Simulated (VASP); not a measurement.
# TiMo59S119 (a cell with a defect) in VASP: a series of runs

The runs below take TiMo59S119 (a cell with a defect) through single point, with PBE.

Everything below comes from runs of VASP 6.6.1. Logs are shortened: lines on timing, memory, paths and dates and some standing lists are left out, and cuts for length are marked.

**1. The cell of the first run**

The cell holds a defect, 179 atoms: a = 15.612 Å, b = 16.224 Å, c = 12.083 Å, α = 90.00°, β = 90.00°, γ = 90.00°.

**2. Single point, PBE**

INCAR

```
SYSTEM = TiMo59S119
ALGO = Normal
EDIFF = 1E-6
ENCUT = 400
GGA = PE
GGA_COMPAT = .False.
ISIF = 2
ISMEAR = -1
LASPH = .True.
LCHARG = .False.
LREAL = Auto
LUSENCCL = .False.
LWAVE = .False.
NBANDS = 871
NELM = 120
PREC = Accurate
SIGMA = 0.01
```

KPOINTS

```
k-points
0
Gamma
  1 1 1
  0 0 0
```

POSCAR

```
TiMo59S119
1.0
   15.6116446600      0.0000001400      0.0000000000
   -0.0000001500     16.2240970400      0.0000000000
    0.0000000000      0.0000000000     12.0827026900
Mo S Ti
59 119 1
Direct
   -0.0001536652      0.2215704203      0.2506558406
    0.0996865508      0.0550629711      0.2506569993
   -0.0001326563      0.1111541675      0.7506683093
    0.0997926276      0.2777833475      0.7506687231
    0.0003891379      0.5559518029      0.2506581580
    0.0987647421      0.3882440404      0.2506573304
[... 171 lines left out ...]
    0.9007560989      0.9443262596      0.1201328906
    0.6251910221      0.5415148770      0.2506800074
```

Potentials or basis: VASP PAW PBE potentials, release 64 (Mo_sv, S, Ti_sv).

The run is started by

```sh
$ cat potpaw_PBE.64/Mo_sv/POTCAR potpaw_PBE.64/S/POTCAR potpaw_PBE.64/Ti_sv/POTCAR > POTCAR
$ mpirun -np 1 vasp_gam > vasp.out
```

OUTCAR:

```text
SYSTEM = TiMo59S119
   EDIFF = 1E-6
   ENCUT = 400
   GGA = PE
   ISIF = 2
   ISMEAR = -1
   LASPH = .True.
   LREAL = Auto
   NELM = 120
   PREC = Accurate

 ion  position               nearest neighbor table
   1  1.000  0.222  0.251-  63 2.39  67 2.39 162 2.39 158 2.39  62 2.39  66 2.39  13 3.11  48 3.11
                             6 3.11  49 3.11   2 3.12  53 3.12
   2  0.100  0.055  0.251-  86 2.39  90 2.39  66 2.39  62 2.39  79 2.39  83 2.39  13 3.11  49 3.11
                            21 3.11   9 3.11  14 3.11   1 3.12
   3  1.000  0.111  0.751- 156 2.39 160 2.39  60 2.39  64 2.39  65 2.39  61 2.39   4 3.12  15 3.12
                            59 3.12  50 3.12  51 3.12  12 3.12
   4  0.100  0.278  0.751-  60 2.39  64 2.39  88 2.39  84 2.39  69 2.39  73 2.39  19 3.12  51 3.12
                             3 3.12   7 3.12  16 3.12  15 3.12
   5  0.000  0.556  0.251-  71 2.38  75 2.38 170 2.39 166 2.39  70 2.40  74 2.40  52 3.05  17 3.06
                            57 3.11  10 3.11   6 3.12  53 3.14
   6  0.099  0.388  0.251-  94 2.38  98 2.38  74 2.39  70 2.39  63 2.39  67 2.39  53 3.10   1 3.11
                             5 3.12  18 3.13  13 3.13  17 3.14
   7  1.000  0.444  0.751-  68 2.39  72 2.39  73 2.39  69 2.39 164 2.39 168 2.39  51 3.12  19 3.12
                             4 3.12  54 3.12   8 3.12  55 3.12
   8  0.100  0.611  0.751-  96 2.39  92 2.39  72 2.39  68 2.39  77 2.39  81 2.39  11 3.12  23 3.12
                            19 3.12  55 3.12   7 3.12  20 3.13
   9  0.000  0.889  0.251-  79 2.39  83 2.39  78 2.39  82 2.39 178 2.39 174 2.39   2 3.11  57 3.11
[... 25 lines left out ...]
  22  0.303  0.721  0.251- 102 2.40 106 2.40 129 2.41 125 2.41  99 2.42  95 2.42  34 3.11  29 3.11
                            17 3.13  33 3.13  10 3.17  21 3.17
  23  0.200  0.778  0.751-  81 2.39  77 2.39 100 2.39 104 2.39 105 2.39 101 2.39  24 3.12   8 3.12
                            12 3.12  20 3.12  11 3.12  35 3.12
  24  0.300  0.944  0.751- 127 2.39 123 2.39 100 2.39 104 2.39  85 2.39  89 2.39  23 3.12  12 3.12
                            15 3.12  36 3.12  27 3.12  35 3.12
  25  0.399  0.221  0.251- 110 2.38 114 2.38 111 2.39 115 2.39  91 2.39  87 2.39  18 3.07  14 3.10
                            26 3.10  13 3.12  30 3.13  37 3.15
  26  0.500  0.056  0.251- 126 2.38 130 2.38 133 2.39 137 2.39 114 2.39 110 2.39  37 3.10  25 3.10
                            44 3.12  33 3.12  14 3.13  38 3.14
  27  0.400  0.111  0.751-  89 2.39  85 2.39 113 2.39 109 2.39 108 2.39 112 2.39  36 3.12  16 3.12
                            39 3.12  28 3.12  15 3.12  24 3.12
  28  0.500  0.278  0.751- 135 2.39 131 2.39 117 2.39 120 2.39 108 2.39 112 2.39  31 3.12  39 3.12
                            42 3.12  40 3.12  16 3.12  27 3.12
  29  0.381  0.544  0.251- 122 2.18  95 2.34  99 2.34 118 2.35 121 2.35  18 2.90  17 2.90  30 3.11
                            22 3.11
  30  0.498  0.389  0.251- 111 2.39 115 2.39 121 2.40 118 2.40 145 2.43 141 2.43  18 3.11  29 3.11
                            25 3.13  37 3.16  41 3.16 179 3.17
  31  0.400  0.445  0.751- 120 2.39 117 2.39  93 2.39  97 2.39 116 2.40 119 2.40  20 3.12  28 3.12
                            42 3.12  32 3.12  16 3.12  19 3.12
  32  0.500  0.611  0.751- 143 2.39 139 2.39 116 2.39 119 2.39 124 2.39 128 2.39  42 3.12  43 3.12
                            35 3.12  20 3.12  31 3.12  46 3.12
  33  0.396  0.892  0.251- 107 2.38 103 2.38 126 2.41 130 2.41 129 2.41 125 2.41  34 2.91  21 3.06
                            14 3.07  26 3.12  22 3.13  44 3.23
  34  0.501  0.743  0.251- 122 2.18 125 2.34 129 2.34 149 2.35 153 2.35  44 2.90  33 2.91  22 3.11
                            45 3.11
  35  0.400  0.778  0.751- 101 2.39 105 2.39 123 2.39 127 2.39 128 2.40 124 2.40  46 3.12  32 3.12
                            20 3.12  23 3.12  24 3.12  36 3.12
  36  0.500  0.945  0.751- 127 2.39 123 2.39 151 2.39 147 2.39 109 2.39 113 2.39  27 3.12  39 3.12
                            47 3.12  24 3.12  46 3.12  35 3.12
  37  0.601  0.221  0.251- 133 2.38 137 2.38 138 2.39 134 2.39 115 2.40 111 2.40  41 3.06  38 3.10
                            26 3.10  48 3.12  25 3.15  30 3.16
  38  0.701  0.056  0.251- 150 2.38 154 2.38 157 2.39 161 2.39 137 2.40 133 2.40  44 3.07  48 3.09
                            37 3.10  56 3.11  49 3.12  26 3.14
  39  0.600  0.111  0.751- 136 2.39 132 2.39 109 2.39 113 2.39 131 2.39 135 2.39  40 3.12  27 3.12
                            36 3.12  28 3.12  50 3.12  47 3.12
  40  0.700  0.278  0.751- 140 2.39 144 2.39 131 2.39 135 2.39 159 2.39 155 2.39  39 3.12  54 3.12
                            28 3.12  42 3.12  50 3.12  51 3.12
  41  0.700  0.383  0.251- 134 2.37 138 2.37 165 2.41 169 2.41 145 2.42 141 2.42 179 2.82  37 3.06
                            48 3.06  53 3.12  30 3.16  52 3.27
  42  0.600  0.445  0.751- 117 2.39 120 2.39 144 2.39 140 2.39 143 2.40 139 2.40  32 3.12  43 3.12
                            31 3.12  28 3.12  40 3.12  54 3.12
  43  0.700  0.611  0.751- 148 2.39 152 2.39 167 2.39 163 2.39 143 2.40 139 2.40  32 3.12  42 3.12
[... 150 lines left out ...]
 177  0.800  0.778  0.122-  45 2.39  56 2.39  57 2.39
 178  0.901  0.944  0.120-  56 2.39  49 2.39   9 2.39
 179  0.625  0.542  0.251- 122 2.19 142 2.33 146 2.33 141 2.33 145 2.33  52 2.82  41 2.82  45 3.17
                            30 3.17

  LATTYP: Found a simple orthorhombic cell.
 ALAT       =    12.0827026900
 B/A-ratio  =     1.2920656132
 C/A-ratio  =     1.3427539729

  Lattice vectors:

 A1 = (   0.0000000000,   0.0000000000,  12.0827026900)
 A2 = (  15.6116446600,   0.0000001400,   0.0000000000)
 A3 = (  -0.0000001500,  16.2240970400,   0.0000000000)

Analysis of symmetry for initial positions (statically):
=====================================================================
 Subroutine PRICEL returns:
 Original cell was already a primitive cell.

 Routine SETGRP: Setting up the symmetry group for a
 simple orthorhombic supercell.

 Subroutine GETGRP returns: Found  1 space group operations
 (whereof  1 operations were pure point group operations)
 out of a pool of  8 trial point group operations.

The static configuration has the point symmetry C_1 .

Analysis of symmetry for dynamics (positions and initial velocities):
=====================================================================
 Subroutine PRICEL returns:
 Original cell was already a primitive cell.

 Routine SETGRP: Setting up the symmetry group for a
 simple orthorhombic supercell.

 Subroutine GETGRP returns: Found  1 space group operations
 (whereof  1 operations were pure point group operations)
 out of a pool of  8 trial point group operations.

The dynamic configuration has the point symmetry C_1 .

 Subroutine INISYM returns: Found  1 space group operations
 (whereof  1 operations are pure point group operations),
 and found     1 'primitive' translations

----------------------------------------------------------------------------------------

                                     Primitive cell

  volume of cell :    3060.3654

  direct lattice vectors                    reciprocal lattice vectors
    15.611644660  0.000000140  0.000000000     0.064054750  0.000000001 -0.000000000
    -0.000000150 16.224097040  0.000000000    -0.000000001  0.061636712  0.000000000
     0.000000000  0.000000000 12.082702690     0.000000000 -0.000000000  0.082762940

  length of vectors
    15.611644660 16.224097040 12.082702690     0.064054750  0.061636712  0.082762940

  position of ions in fractional coordinates (direct lattice)
     0.999846335  0.221570420  0.250655841
     0.099686551  0.055062971  0.250656999
     0.999867344  0.111154167  0.750668309
     0.099792628  0.277783347  0.750668723
     0.000389138  0.555951803  0.250658158
     0.098764742  0.388244040  0.250657330
[... 103 lines left out ...]
     0.399626314  0.111060723  0.381112084
     0.499677338  0.277319774  0.379430920
   k-points           NKPTS =      1   k-points in BZ     NKDIM =      1   number of bands    NBANDS=    871
   number of dos      NEDOS =    301   number of ions     NIONS =    179
   total plane-waves  NPLWV = 933120
   dimension x,y,z NGX =   108 NGY =  108 NGZ =   80
   dimension x,y,z NGXF=   216 NGYF=  216 NGZF=  160
   ions per type =              59 119   1
   NGX,Y,Z   is equivalent  to a cutoff of  11.50, 11.07, 11.01 a.u.
   NGXF,Y,Z  is equivalent  to a cutoff of  23.00, 22.13, 22.01 a.u.
 SYSTEM =  TiMo59S119
   PREC   = accura    normal or accurate (medium, high low for compatibility)
   ISTART =      0    job   : 0-new  1-cont  2-samecut
   ICHARG =      2    charge: 1-file 2-atom 10-const
   ISPIN  =      1    spin polarized calculation?
   LNONCOLLINEAR =      F non collinear calculations
   LSORBIT =      F    spin-orbit coupling
   LASPH  =      T    aspherical Exc in radial PAW
   ENCUT  =  400.0 eV  29.40 Ry    5.42 a.u.  25.46 26.46 19.70*2*pi/ulx,y,z
   NELM   =    120;   NELMIN=  2; NELMDL= -5     # of ELM steps
   EDIFF  = 0.1E-05   stopping-criterion for ELM
   LREAL  =      T    real-space projection
   EDIFFG = 0.1E-04   stopping-criterion for IOM
   NSW    =      0    number of steps for IOM
   IBRION =     -1    ionic relax: 0-MD 1-quasi-New 2-CG
   NFREE  =      0    steps in history (QN), initial steepest desc. (CG)
   ISIF   =      2    stress and relaxation
   ISYM   =      2    0-nonsym 1-usesym 2-fastsym
   POTIM  = 0.5000    time-step for ionic-motion
   TEBEG  =    0.0;   TEEND  =   0.0 temperature during run
   PSTRESS=    0.0 pullay stress
   NELECT =    1552.0000    total number of electrons
   NUPDOWN=      -1.0000    fix difference up-down
   EMIN   =  10.00;   EMAX   =-10.00  energy-range for DOS
   EFERMI =   0.00;   METHOD = LEGACY
   ISMEAR =    -1;   SIGMA  =   0.01  broadening in eV -4-tet -1-fermi 0-gaus
   EFERMI_NEDOS =   21; number of points for ismear=-14 and -15
   IALGO  =     38    algorithm
   IMIX   =      4    mixing-type and parameters
     AMIX     =   0.40;   BMIX     =  1.00
     AMIX_MAG =   1.60;   BMIX_MAG =  1.00
  volume/ion in A,a.u.               =      17.10       115.38
  Fermi-wavevector in a.u.,A,eV,Ry     =   1.305512  2.467061 23.189259  1.704362
  Thomas-Fermi vector in A             =   2.436376
   LORBIT       =      0    0 simple, 1 ext, 2 COOP (PROOUT), +10 PAW based schemes
   GGA     = PE    functional components
   LHFCALC =     F    Hartree Fock is set to
   AEXX    =    0.0000 exact exchange contribution
   IVDW    =     0    specifies the selected vdW correction
   LEPSILON=     F    determine dielectric tensor
   LRPA    =     F    only Hartree local field effects (RPA)
 non-spin polarized calculation
  energy-cutoff  :      400.00
  volume of cell :     3060.37
 maximum number of plane-waves:     27791
 NGX is ok and might be reduce to   108
   NGX = 51   NGY = 53   NGZ = 39

 number of electron    1552.0000380 magnetization

 Free energy of the ion-electron system (eV)
  ---------------------------------------------------
  ext. energy  EPLUGINS =         0.00000000
  ---------------------------------------------------
  free energy    TOTEN  =     -1291.61835398 eV

  energy without entropy =    -1291.59303887  energy(sigma->0) =    -1291.60569642

 E-fermi :   8.0390     XC(G=0): -11.0602

 val. band max:        8.0318025663   @ k =   0.0000   0.0000   0.0000
 cond. band min:       8.0461316955   @ k =   0.0000   0.0000   0.0000
 fundamental gap:      0.0143291292
 Fermi energy:         8.0389671309

 k-point     1 :       0.0000    0.0000    0.0000
  band No.  band energies     occupation
      1     -53.4602      2.00000
      2     -53.4526      2.00000
      3     -53.4487      2.00000
      4     -53.4464      2.00000
      5     -53.4459      2.00000
      6     -53.4456      2.00000
[... 780 lines left out ...]
    787       9.1180      0.00000
    788       9.1708      0.00000
 [bands above 788 left out]

------------------------ aborting loop because EDIFF is reached ----------------------------------------

  FORCE on cell =-STRESS in cart. coord.  units (eV):
  Direction    XX          YY          ZZ          XY          YZ          ZX
  --------------------------------------------------------------------------------------
  -------------------------------------------------------------------------------------
  Total      143.6999536    145.7232004     90.1197437      1.5656067     -0.0069259      0.0036964
  in kB       75.2304965     76.2897165     47.1799252      0.8196340     -0.0036259      0.0019352
  external PRESSURE =      66.2333794 kB  Pullay stress =       0.0000000 kB

 VOLUME and BASIS-vectors are now :
 -----------------------------------------------------------------------------
  energy-cutoff  :      400.00
  volume of cell :     3060.37
      direct lattice vectors                 reciprocal lattice vectors
    15.611644660  0.000000140  0.000000000     0.064054750  0.000000001 -0.000000000
    -0.000000150 16.224097040  0.000000000    -0.000000001  0.061636712  0.000000000
     0.000000000  0.000000000 12.082702690     0.000000000 -0.000000000  0.082762940

 POSITION                                       TOTAL-FORCE (eV/Angst)
 -----------------------------------------------------------------------------------
     15.60925      3.59478      3.02860        -0.001824      0.001312     -0.000458
      1.55627      0.89335      3.02861        -0.002660      0.002430     -0.000062
     15.60957      1.80338      9.07010         0.000229     -0.000485     -0.000595
      1.55793      4.50678      9.07011         0.000831      0.000262     -0.000068
      0.00607      9.01982      3.02863        -0.001834     -0.005371     -0.000503
      1.54188      6.29891      3.02862        -0.003107     -0.002499      0.000130
[... 171 lines left out ...]
     14.06228     15.32084      1.45153         0.001540     -0.001726      0.011363
      9.76026      8.78559      3.02889        -0.000677     -0.019105      0.000540
 -----------------------------------------------------------------------------------
    total drift:                                0.006415      0.003593     -0.008457

  FREE ENERGIE OF THE ION-ELECTRON SYSTEM (eV)
  ---------------------------------------------------
  free  energy   TOTEN  =     -1291.6183539792 eV

  energy  without entropy=    -1291.5930388676  energy(sigma->0) =    -1291.60569642
```

Wall time 5.8 min (1 × NVIDIA H100 80GB with 1 thread of AMD EPYC 7R13 (Zen 3), shared host); peak memory 2.5 GiB.

Results:

```
Free energy   : -1291.6184 eV
Pressure      : 6.6 GPa
Largest force : 0.028 eV/Å
```

Levels at points of the mesh, in eV from the Fermi level:
```
           k point  band 774  band 775  band 776  band 777  band 778  band 779
(0.00, 0.00, 0.00)     -0.26     -0.21     -0.01      0.01      0.63      0.68
```

Caveat: the k points lie up to 0.52 Å⁻¹ apart.

(Part 1 of 2 ends here.)
